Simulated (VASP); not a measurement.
# GaP (F-43m) in VASP: further runs, part 2 of 2

VASP 6.6.1. The steps go on from the part before.

## (3) Single point, PBE, non-collinear spin, zero start, spin-orbit coupling

File INCAR:

```
PREC = Accurate ; ENCUT = 500
EDIFF = 1E-6 ; ISMEAR = -4
SIGMA = 0.05 ; LREAL = False
LASPH = True ; NELM = 200
ALGO = Normal ; ISIF = 2
LWAVE = False ; LCHARG = True
LNONCOLLINEAR = True ; MAGMOM = 0 0 0 0 0 0
LORBIT = 11 ; LSORBIT = True
GGA_COMPAT = False ; LORBMOM = True
GGA = PE ; LVHAR = True
NBANDS = 30
```

File KPOINTS:

```
regular mesh
0
Gamma
  10 10 10
```

File POSCAR:

```
GaP
1.0
    0.0000000000      2.7525368112      2.7525368112
    2.7525368112      0.0000000000      2.7525368112
    2.7525368112      2.7525368112      0.0000000000
Ga P
1 1
Direct
    0.0000000000      0.0000000000      0.0000000000
    0.7500000000      0.7500000000      0.7500000000
```

Potentials or basis: VASP PAW PBE potentials, release 64 (Ga_d, P).

Launch:

```bash
cat potpaw_PBE.64/Ga_d/POTCAR potpaw_PBE.64/P/POTCAR > POTCAR
mpirun -np 1 vasp_ncl > vasp.out
```

OUTCAR:

```text
PREC = Accurate
   ENCUT = 500
   EDIFF = 1E-6
   ISMEAR = -4
   LREAL = False
   LASPH = True
   NELM = 200
   ISIF = 2
   LNONCOLLINEAR = True
   LORBIT = 11
   LSORBIT = True
   GGA = PE

 ion  position               nearest neighbor table
   1  0.000  0.000  0.000-   2 2.38   2 2.38   2 2.38   2 2.38
   2  0.750  0.750  0.750-   1 2.38   1 2.38   1 2.38   1 2.38

  LATTYP: Found a face centered cubic cell.
 ALAT       =     5.5050736224

  Lattice vectors:

 A1 = (   0.0000000000,   2.7525368112,   2.7525368112)
 A2 = (   2.7525368112,   0.0000000000,   2.7525368112)
 A3 = (   2.7525368112,   2.7525368112,   0.0000000000)

Analysis of symmetry for initial positions (statically):
=====================================================================
 Subroutine PRICEL returns:
 Original cell was already a primitive cell.

 Routine SETGRP: Setting up the symmetry group for a
 face centered cubic supercell.

 Subroutine GETGRP returns: Found 24 space group operations
 (whereof 24 operations were pure point group operations)
 out of a pool of 48 trial point group operations.

The static configuration has the point symmetry T_d .

Analysis of symmetry for dynamics (positions and initial velocities):
=====================================================================
 Subroutine PRICEL returns:
 Original cell was already a primitive cell.

 Routine SETGRP: Setting up the symmetry group for a
 face centered cubic supercell.

 Subroutine GETGRP returns: Found 24 space group operations
 (whereof 24 operations were pure point group operations)
 out of a pool of 48 trial point group operations.

The dynamic configuration has the point symmetry T_d .

Analysis of structural, dynamic, and magnetic symmetry:
=====================================================================
 Subroutine PRICEL returns:
 Original cell was already a primitive cell.

 Routine SETGRP: Setting up the symmetry group for a
 face centered cubic supercell.

[... 1001 lines left out ...]
 # of ion     p       d       tot
 ----------------------------------------
  1         0.000   0.000   0.000
  2        -0.000   0.000  -0.000
 ----------------------------------------
            0.000   0.000   0.000

 orbital moment (z)

 # of ion     p       d       tot
 ----------------------------------------
  1         0.000  -0.000  -0.000
  2         0.000   0.000   0.000
 ----------------------------------------
            0.000  -0.000  -0.000

 Spin-Orbit-Coupling matrix elements

 Ion:    1  E_soc:     -0.0115016
 l=   1
     0.0000000    -0.0010694    -0.0010694
    -0.0010694     0.0000000    -0.0010694
    -0.0010694    -0.0010694     0.0000000
 l=   2
     0.0000000    -0.0001724     0.0000000    -0.0001724    -0.0006751
    -0.0001724     0.0000000    -0.0005063    -0.0001724    -0.0001688
     0.0000000    -0.0005063     0.0000000    -0.0005063     0.0000000
    -0.0001724    -0.0001724    -0.0005063     0.0000000    -0.0001688
    -0.0006751    -0.0001688     0.0000000    -0.0001688     0.0000000
 l=   3
     0.0000000     0.0000000     0.0000000     0.0000000     0.0000000     0.0000000     0.0000000
     0.0000000     0.0000000     0.0000000     0.0000000     0.0000000     0.0000000     0.0000000
     0.0000000     0.0000000     0.0000000     0.0000000     0.0000000     0.0000000     0.0000000
     0.0000000     0.0000000     0.0000000     0.0000000     0.0000000     0.0000000     0.0000000
     0.0000000     0.0000000     0.0000000     0.0000000     0.0000000     0.0000000     0.0000000
     0.0000000     0.0000000     0.0000000     0.0000000     0.0000000     0.0000000     0.0000000
     0.0000000     0.0000000     0.0000000     0.0000000     0.0000000     0.0000000     0.0000000

 Ion:    2  E_soc:     -0.0009019
 l=   1
     0.0000000    -0.0001503    -0.0001503
    -0.0001503     0.0000000    -0.0001503
    -0.0001503    -0.0001503     0.0000000
 l=   2
     0.0000000     0.0000000     0.0000000     0.0000000     0.0000000
     0.0000000     0.0000000     0.0000000     0.0000000     0.0000000
     0.0000000     0.0000000     0.0000000     0.0000000     0.0000000
     0.0000000     0.0000000     0.0000000     0.0000000     0.0000000
     0.0000000     0.0000000     0.0000000     0.0000000     0.0000000
 l=   3
     0.0000000     0.0000000     0.0000000     0.0000000     0.0000000     0.0000000     0.0000000
     0.0000000     0.0000000     0.0000000     0.0000000     0.0000000     0.0000000     0.0000000
     0.0000000     0.0000000     0.0000000     0.0000000     0.0000000     0.0000000     0.0000000
     0.0000000     0.0000000     0.0000000     0.0000000     0.0000000     0.0000000     0.0000000
     0.0000000     0.0000000     0.0000000     0.0000000     0.0000000     0.0000000     0.0000000
     0.0000000     0.0000000     0.0000000     0.0000000     0.0000000     0.0000000     0.0000000
     0.0000000     0.0000000     0.0000000     0.0000000     0.0000000     0.0000000     0.0000000

 total charge

# of ion       s       p       d       tot
------------------------------------------
    1        0.860   0.817  10.006  11.682
    2        1.023   1.506   0.000   2.529
--------------------------------------------------
tot          1.883   2.322  10.006  14.211

 magnetization (x)

# of ion       s       p       d       tot
------------------------------------------
    1        0.000  -0.000   0.000  -0.000
    2        0.000   0.000   0.000   0.000
--------------------------------------------------
tot          0.000   0.000   0.000   0.000

 magnetization (y)

# of ion       s       p       d       tot
------------------------------------------
    1        0.000   0.000   0.000   0.000
    2        0.000   0.000   0.000   0.000
--------------------------------------------------
tot          0.000   0.000   0.000   0.000

 magnetization (z)

# of ion       s       p       d       tot
------------------------------------------
    1        0.000  -0.000  -0.000  -0.000
    2       -0.000   0.000   0.000  -0.000
--------------------------------------------------
tot         -0.000  -0.000  -0.000  -0.000
```

OSZICAR:

```text
N       E                     dE             d eps       ncg     rms          rms(c)
DAV:   1     0.128304082267E+03    0.12830E+03   -0.81170E+03  4890   0.171E+03
DAV:   2     0.746354947767E+01   -0.12084E+03   -0.11419E+03  4628   0.439E+02
DAV:   3    -0.879723762736E+01   -0.16261E+02   -0.16054E+02  5114   0.114E+02
DAV:   4    -0.937929506276E+01   -0.58206E+00   -0.58090E+00  5390   0.231E+01
DAV:   5    -0.939284142922E+01   -0.13546E-01   -0.13543E-01  5308   0.331E+00    0.414E+00
DAV:   6    -0.915484163026E+01    0.23800E+00   -0.32530E-01  6436   0.108E+01    0.252E+00
DAV:   7    -0.913277000601E+01    0.22072E-01   -0.14263E-01  5082   0.255E+00    0.116E+00
DAV:   8    -0.913362583632E+01   -0.85583E-03   -0.22879E-02  5544   0.246E+00    0.225E-01
DAV:   9    -0.913343758594E+01    0.18825E-03   -0.27767E-03  6170   0.109E+00    0.131E-01
DAV:  10    -0.913355101894E+01   -0.11343E-03   -0.43404E-04  6530   0.238E-01    0.343E-02
DAV:  11    -0.913363698865E+01   -0.85970E-04   -0.11956E-04  5028   0.146E-01    0.139E-02
DAV:  12    -0.913365612499E+01   -0.19136E-04   -0.36420E-05  4942   0.478E-02    0.826E-03
DAV:  13    -0.913365632578E+01   -0.20079E-06   -0.15017E-06  5164   0.106E-02
   1 F= -.91336563E+01 E0= -.91336563E+01  d E =0.000000E+00  mag=     0.0000     0.0000     0.0000
```

It took 3.9 min on 1 thread of Intel Xeon 8481C, shared host; peak memory 0.31 GiB.

What came out:

```yaml
Free_energy: -9.1337 eV
Pressure: -0.1 GPa
Net_moment: 0.00 μB per cell
Valence_electrons_inside_the_program's_atomic_spheres: Ga 11.68; P 2.53
```

Moments on the atoms (μB; x, y, z):
```
Ga  0.00 0.00 0.00
P   0.00 0.00 0.00
```

## (4) Against experiment

Step 2. Against the measured gap of GaP, 2.34 eV (indirect; 10 K; quoted in “Stacking defects in GaP nanowires: Electronic structure and optical properties”, 2018, arxiv:1810.01194), the calculated 1.58 eV is off by -0.76 eV. Spin-orbit coupling on Ga is left out. The value is that of PBE on a finite k mesh, which can miss the band edges, without temperature or zero-point motion. Semilocal functionals fall short of measured gaps as a rule.
